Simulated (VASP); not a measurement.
# TiSn2 (P6/mmm) in VASP: further runs

Runs on TiSn2. Level: PBE. Tasks: single point, relaxation of cell and atoms.

Everything below comes from runs of VASP 6.6.1. Logs are shortened: lines on timing, memory, paths and dates and some standing lists are left out, and cuts for length are marked.

## (1) The cell of the first run

Symmetry: P6/mmm, No. 191, hexagonal system. The conventional cell has a = 5.120 Å, b = 5.120 Å, c = 2.955 Å, α = 90.00°, β = 90.00°, γ = 120.00°. Ti (site symmetry 6/mmm) has 2 Ti at 2.96 Å and 12 Sn at 3.30 Å within 3.9 Å. Within 3.9 Å of Sn (site symmetry -6m2) lie 5 Sn at 2.96 Å and 6 Ti at 3.30 Å.

## (2) Single point, PBE

INCAR

```
PREC = Accurate ; ENCUT = 520
EDIFF = 1E-7 ; ISMEAR = 0
SIGMA = 0.1 ; LREAL = F
LASPH = T ; NELM = 80
ALGO = Normal ; ISIF = 2
LWAVE = F ; LCHARG = F
GGA = PE ; NBANDS = 27
```

KPOINTS

```
Automatic mesh
0
Gamma
  6 6 4
```

POSCAR

```
TiSn2
1.0
    5.1199327182      0.0000000000      0.0000000000
   -2.5599663591      4.4339917996      0.0000000000
    0.0000000000      0.0000000000      2.9553654303
Ti Sn
1 2
Direct
    0.0000000000      0.0000000000      0.0000000000
    0.3333333333      0.6666666667      0.5000000000
    0.6666666667      0.3333333333      0.5000000000
```

Potentials or basis: VASP PAW PBE potentials, release 64 (Ti_sv, Sn_d).

Command:

```bash
> cat potpaw_PBE.64/Ti_sv/POTCAR potpaw_PBE.64/Sn_d/POTCAR > POTCAR
> mpirun -np 1 vasp_std > vasp.out
```

OUTCAR:

```text
PREC = Accurate
   ENCUT = 520
   EDIFF = 1E-7
   ISMEAR = 0
   LREAL = F
   LASPH = T
   NELM = 80
   ISIF = 2
   GGA = PE

 ion  position               nearest neighbor table
   1  0.000  0.000  0.000-   2 3.30   3 3.30   2 3.30   3 3.30   2 3.30   2 3.30   3 3.30   3 3.30
                             3 3.30   3 3.30   2 3.30   2 3.30
   2  0.333  0.667  0.500-   3 2.96   3 2.96   3 2.96   1 3.30   1 3.30   1 3.30   1 3.30   1 3.30
                             1 3.30
   3  0.667  0.333  0.500-   2 2.96   2 2.96   2 2.96   1 3.30   1 3.30   1 3.30   1 3.30   1 3.30
                             1 3.30

  LATTYP: Found a hexagonal cell.
 ALAT       =     5.1199327182
 C/A-ratio  =     0.5772273959

  Lattice vectors:

 A1 = (   5.1199327182,   0.0000000000,   0.0000000000)
 A2 = (  -2.5599663591,   4.4339917996,   0.0000000000)
 A3 = (   0.0000000000,   0.0000000000,   2.9553654303)

Analysis of symmetry for initial positions (statically):
=====================================================================
 Subroutine PRICEL returns:
 Original cell was already a primitive cell.

 Routine SETGRP: Setting up the symmetry group for a
 hexagonal supercell.

 Subroutine GETGRP returns: Found 24 space group operations
 (whereof 24 operations were pure point group operations)
 out of a pool of 24 trial point group operations.

The static configuration has the point symmetry D_6h.

Analysis of symmetry for dynamics (positions and initial velocities):
=====================================================================
 Subroutine PRICEL returns:
 Original cell was already a primitive cell.

 Routine SETGRP: Setting up the symmetry group for a
 hexagonal supercell.

 Subroutine GETGRP returns: Found 24 space group operations
 (whereof 24 operations were pure point group operations)
 out of a pool of 24 trial point group operations.

The dynamic configuration has the point symmetry D_6h.

 Subroutine INISYM returns: Found 24 space group operations
 (whereof 24 operations are pure point group operations),
 and found     1 'primitive' translations

----------------------------------------------------------------------------------------

                                     Primitive cell

  volume of cell :      67.0919

  direct lattice vectors                    reciprocal lattice vectors
     5.119932718  0.000000000  0.000000000     0.195315067  0.112765206  0.000000000
    -2.559966359  4.433991800  0.000000000     0.000000000  0.225530413  0.000000000
     0.000000000  0.000000000  2.955365430     0.000000000  0.000000000  0.338367631
[... 82 lines left out ...]
   EDIFF  = 0.1E-06   stopping-criterion for ELM
   LREAL  =      F    real-space projection
   EDIFFG = 0.1E-05   stopping-criterion for IOM
   NSW    =      0    number of steps for IOM
   IBRION =     -1    ionic relax: 0-MD 1-quasi-New 2-CG
   NFREE  =      0    steps in history (QN), initial steepest desc. (CG)
   ISIF   =      2    stress and relaxation
   ISYM   =      2    0-nonsym 1-usesym 2-fastsym
   POTIM  = 0.5000    time-step for ionic-motion
   TEBEG  =    0.0;   TEEND  =   0.0 temperature during run
   PSTRESS=    0.0 pullay stress
   NELECT =      40.0000    total number of electrons
   NUPDOWN=      -1.0000    fix difference up-down
   EMIN   =  10.00;   EMAX   =-10.00  energy-range for DOS
   EFERMI =   0.00;   METHOD = LEGACY
   ISMEAR =     0;   SIGMA  =   0.10  broadening in eV -4-tet -1-fermi 0-gaus
   EFERMI_NEDOS =   21; number of points for ismear=-14 and -15
   IALGO  =     38    algorithm
   IMIX   =      4    mixing-type and parameters
     AMIX     =   0.40;   BMIX     =  1.00
     AMIX_MAG =   1.60;   BMIX_MAG =  1.00
  volume/ion in A,a.u.               =      22.36       150.92
  Fermi-wavevector in a.u.,A,eV,Ry     =   1.377859  2.603776 25.830591  1.898495
  Thomas-Fermi vector in A             =   2.502974
   LORBIT       =      0    0 simple, 1 ext, 2 COOP (PROOUT), +10 PAW based schemes
   GGA     = PE    functional components
   LHFCALC =     F    Hartree Fock is set to
   AEXX    =    0.0000 exact exchange contribution
   IVDW    =     0    specifies the selected vdW correction
   LEPSILON=     F    determine dielectric tensor
   LRPA    =     F    only Hartree local field effects (RPA)
 non-spin polarized calculation
 Gauss-broadening in eV      SIGMA  =   0.10
  energy-cutoff  :      520.00
  volume of cell :       67.09
 maximum number of plane-waves:      1824
 NGX is ok and might be reduce to    40

 number of electron      39.9999995 magnetization

 Free energy of the ion-electron system (eV)
  ---------------------------------------------------
  ext. energy  EPLUGINS =         0.00000000
  ---------------------------------------------------
  free energy    TOTEN  =       -15.08379723 eV

  energy without entropy =      -15.07030034  energy(sigma->0) =      -15.07704878

 E-fermi :   9.2862     XC(G=0): -10.9719

 val. band max:        9.2234557453   @ k =   0.1667   0.1667   0.0000
 cond. band min:       9.3079602043   @ k =   0.5000   0.0000   0.2500
 fundamental gap:      0.0845044590
 Fermi energy:         9.2862474422

 k-point     1 :       0.0000    0.0000    0.0000
  band No.  band energies     occupation
      1     -48.1179      2.00000
      2     -24.4299      2.00000
      3     -24.4299      2.00000
      4     -24.1238      2.00000
      5     -12.6529      2.00000
      6     -12.4869      2.00000
[... 619 lines left out ...]
     26      13.8783      0.00000
     27      13.8783      0.00000

------------------------ aborting loop because EDIFF is reached ----------------------------------------

  FORCE on cell =-STRESS in cart. coord.  units (eV):
  Direction    XX          YY          ZZ          XY          YZ          ZX
  --------------------------------------------------------------------------------------
  -------------------------------------------------------------------------------------
  Total        0.1236960      0.1236960     -0.0829235      0.0000000      0.0000000      0.0000000
  in kB        2.9538999      2.9538999     -1.9802414      0.0000000      0.0000000      0.0000000
  external PRESSURE =       1.3091861 kB  Pullay stress =       0.0000000 kB

 VOLUME and BASIS-vectors are now :
 -----------------------------------------------------------------------------
  energy-cutoff  :      520.00
  volume of cell :       67.09
      direct lattice vectors                 reciprocal lattice vectors
     5.119932718  0.000000000  0.000000000     0.195315067  0.112765206  0.000000000
    -2.559966359  4.433991800  0.000000000     0.000000000  0.225530413  0.000000000
     0.000000000  0.000000000  2.955365430     0.000000000  0.000000000  0.338367631

 POSITION                                       TOTAL-FORCE (eV/Angst)
 -----------------------------------------------------------------------------------
      0.00000      0.00000      0.00000         0.000000      0.000000     -0.000000
     -0.00000      2.95599      1.47768        -0.000000      0.000000      0.000000
      2.55997      1.47800      1.47768         0.000000     -0.000000     -0.000000
 -----------------------------------------------------------------------------------
    total drift:                               -0.000000      0.000000      0.000000

  FREE ENERGIE OF THE ION-ELECTRON SYSTEM (eV)
  ---------------------------------------------------
  free  energy   TOTEN  =       -15.0837972258 eV

  energy  without entropy=      -15.0703003364  energy(sigma->0) =      -15.07704878
```

OSZICAR:

```text
N       E                     dE             d eps       ncg     rms          rms(c)
DAV:   1     0.382096162640E+03    0.38210E+03   -0.20694E+04  1150   0.231E+03
DAV:   2     0.285123635671E+02   -0.35358E+03   -0.34900E+03  1137   0.525E+02
DAV:   3    -0.144246470747E+02   -0.42937E+02   -0.42140E+02  1425   0.172E+02
DAV:   4    -0.168626529048E+02   -0.24380E+01   -0.24015E+01  1643   0.381E+01
DAV:   5    -0.169256500960E+02   -0.62997E-01   -0.62973E-01  1556   0.583E+00    0.912E+00
DAV:   6    -0.166556495496E+02    0.27000E+00   -0.26972E+01  1442   0.211E+01    0.921E+00
DAV:   7    -0.151954653110E+02    0.14602E+01   -0.15388E+01  1319   0.168E+01    0.298E+00
DAV:   8    -0.151220662394E+02    0.73399E-01   -0.13162E+00  1248   0.669E+00    0.150E+00
DAV:   9    -0.150848009775E+02    0.37265E-01   -0.35046E-01  1292   0.323E+00    0.296E-01
DAV:  10    -0.150840227182E+02    0.77826E-03   -0.82094E-03  1535   0.577E-01    0.151E-01
DAV:  11    -0.150839920188E+02    0.30699E-04   -0.63239E-03  1545   0.338E-01    0.122E-01
DAV:  12    -0.150837991816E+02    0.19284E-03   -0.14829E-03  1369   0.184E-01    0.152E-02
DAV:  13    -0.150837999319E+02   -0.75032E-06   -0.37371E-05  1396   0.394E-02    0.119E-02
DAV:  14    -0.150837974542E+02    0.24777E-05   -0.55125E-06  1535   0.133E-02    0.453E-03
DAV:  15    -0.150837973008E+02    0.15338E-06   -0.75676E-07  1382   0.392E-03    0.952E-04
DAV:  16    -0.150837971980E+02    0.10279E-06   -0.49732E-08   711   0.123E-03    0.564E-04
DAV:  17    -0.150837972258E+02   -0.27751E-07   -0.26181E-08   684   0.753E-04
   1 F= -.15083797E+02 E0= -.15077049E+02  d E =-.134969E-01
```

stdout:

```text
POSCAR found type information on POSCAR TiSn
 POSCAR found :  2 types and       3 ions
 scaLAPACK will be used
 LDA part: xc-table for (Slater+PW92), standard interpolation
 POSCAR, INCAR and KPOINTS ok, starting setup
 FFT: planning ... GRIDC
 FFT: planning ... GRID_SOFT
 FFT: planning ... GRID
 WAVECAR not read
 entering main loop
```

Wall time 28 s (1 thread of Intel Xeon 6975P-C (Granite Rapids), shared host); peak memory 0.19 GiB.

What came out:

```
Free energy            : -15.0838 eV
Pressure               : 0.1 GPa
Band gap on the k mesh : zero (bands 20 and 21 overlap by 1.26 eV)
```

Stress tensor (GPa, compression positive):
```
 0.30  0.00  0.00
 0.00  0.30  0.00
 0.00  0.00 -0.20
```

Levels at points of the mesh, in eV from the Fermi level:
| k point | band 16 | band 17 | band 18 | band 19 | band 20 | band 21 | band 22 | band 23 | band 24 | band 25 |
| --- | --- | --- | --- | --- | --- | --- | --- | --- | --- | --- |
| (0.00, 0.00, 0.00) | -5.54 | -3.90 | -3.90 | -1.39 | -0.80 | -0.80 | 1.58 | 1.58 | 1.98 | 1.98 |
| (0.50, 0.00, 0.00) | -9.01 | -4.42 | -3.69 | -0.69 | -0.48 | 1.14 | 1.44 | 1.57 | 2.90 | 4.79 |
| (0.00, 0.00, 0.50) | -5.68 | -1.29 | -1.29 | -1.15 | -0.90 | -0.37 | -0.37 | 0.13 | 0.13 | 2.43 |
| (0.50, 0.00, 0.50) | -5.25 | -4.29 | -3.48 | -2.71 | 0.27 | 0.38 | 0.59 | 0.62 | 1.86 | 1.90 |

Caveat: the k points lie up to 0.53 Å⁻¹ apart, too coarse for converged energies and pressures of a metal; spin-orbit coupling is left out, which moves the levels of the heavy elements.

## (3) Relaxation of cell and atoms, PBE

This run uses another cell than the first one, of 20.62 Å³/atom.

INCAR

```
SYSTEM = TiSn2
PREC     = Accurate       ! precision mode
ENCUT    = 600            ! plane-wave cutoff, eV
EDIFF    = 1E-6           ! SCF threshold, eV
ISMEAR   = 0              ! smearing method
SIGMA    = 0.1            ! smearing width, eV
LREAL    = .FALSE.        ! projectors in reciprocal space
LASPH    = .TRUE.         ! aspherical terms in the spheres
NELM     = 100            ! most SCF steps
ALGO     = Fast           ! electronic algorithm
ISIF     = 3              ! what is computed and relaxed
LWAVE    = .FALSE.        ! write WAVECAR
LCHARG   = .FALSE.        ! write CHGCAR
GGA      = PE             ! functional
IBRION   = 2              ! ionic algorithm
NSW      = 90             ! ionic steps
EDIFFG   = -0.04          ! ionic threshold
```

KPOINTS

```
Automatic mesh
0
G
  6 6 4
  0 0 0
```

POSCAR

```
TiSn2
1.0
    4.0443350190      0.0000000000      0.0000000000
   -2.0221675095      3.5024968679      0.0000000000
    0.0000000000      0.0000000000      4.3668069143
Ti Sn
1 2
Direct
    0.0000000000      0.0000000000      0.0000000000
    0.3333333333      0.6666666667      0.5000000000
    0.6666666667      0.3333333333      0.5000000000
```

Potentials or basis: VASP PAW PBE potentials, release 64 (Ti_sv, Sn_d).

Command:

```bash
> cat potpaw_PBE.64/Ti_sv/POTCAR potpaw_PBE.64/Sn_d/POTCAR > POTCAR
> mpirun -np 1 vasp_std > vasp.out
```

Run time: 21 min. Hardware: 1 thread of Intel Xeon 6975P-C (Granite Rapids), shared host; peak memory 0.22 GiB.

Results (log left out):

```yaml
Free_energy: -15.0601 eV
Relaxed_volume: 22.39 Å³/atom
Relaxed_cell: a = 5.121 Å, b = 5.121 Å, c = 2.958 Å, α = 90.00°, β = 90.00°, γ = 120.00°
Space_group_after_relaxing_to_0.1_Å: P6/mmm (No. 191)
Energy_gained_by_relaxing: 1735.0 meV/atom
Ionic_steps: 16
Pressure_after_relaxing: 0.0 GPa
Band_gap_on_the_k_mesh: zero (bands 20 and 21 overlap by 1.25 eV)
```

Step by step:
```csv
step,energy change (eV),largest force (eV/Å),pressure (GPa),volume (Å³)
1,0.0000,0.0000,38.08,61.86
2,-0.4089,0.0000,-6.73,112.20
3,-2.6069,0.0000,-9.82,103.56
4,-2.9401,0.0000,-6.18,94.76
5,-3.3344,0.0000,-4.73,89.35
6,-3.4696,0.0000,-3.67,86.39
7,-3.4705,0.0000,-3.97,86.92
8,-3.9243,0.0000,-3.07,80.48
9,-4.9650,0.0000,11.05,60.19
10,-4.7183,0.0000,-0.83,70.60
11,-5.0837,0.0000,2.93,64.88
12,-5.1184,0.0000,4.54,63.69
13,-5.1393,0.0000,1.01,67.44
14,-5.1938,0.0000,2.03,65.65
15,-5.1965,0.0000,-1.51,68.58
16,-5.2051,0.0000,0.00,67.17
```

Final structure:
```yaml
crystal:
  lattice:
    - [5.12059, 0.00000, 0.00000]
    - [-2.56029, 4.43456, 0.00000]
    - [0.00000, 0.00000, 2.95783]
  atoms:
    - { symbol: Ti, position: [0.00000, 0.00000, 0.00000] }
    - { symbol: Sn, position: [0.33333, 0.66667, 0.50000] }
    - { symbol: Sn, position: [0.66667, 0.33333, 0.50000] }
```

Levels at points of the mesh, in eV from the Fermi level:
| k point | band 17 | band 18 | band 19 | band 20 | band 21 | band 22 | band 23 | band 24 |
| --- | --- | --- | --- | --- | --- | --- | --- | --- |
| (0.00, 0.00, 0.00) | -3.90 | -3.90 | -1.39 | -0.80 | -0.80 | 1.57 | 1.57 | 1.98 |
| (0.50, 0.00, 0.00) | -4.43 | -3.69 | -0.69 | -0.48 | 1.14 | 4.78 | 5.41 | 11.54 |
| (0.00, 0.00, 0.50) | -1.30 | -1.30 | -1.17 | -0.38 | -0.38 | 0.12 | 0.12 | 2.42 |
| (0.50, 0.00, 0.50) | -4.30 | -3.49 | -2.72 | 0.26 | 0.58 | 0.62 | 1.86 | 1.89 |

Caveat: a cell axis changed by over 15 % at a fixed basis, so the end point is rough; spin-orbit coupling is left out, which moves the levels of the heavy elements.

The gap in the log of VASP goes by the Fermi energy; the results here count the filled bands.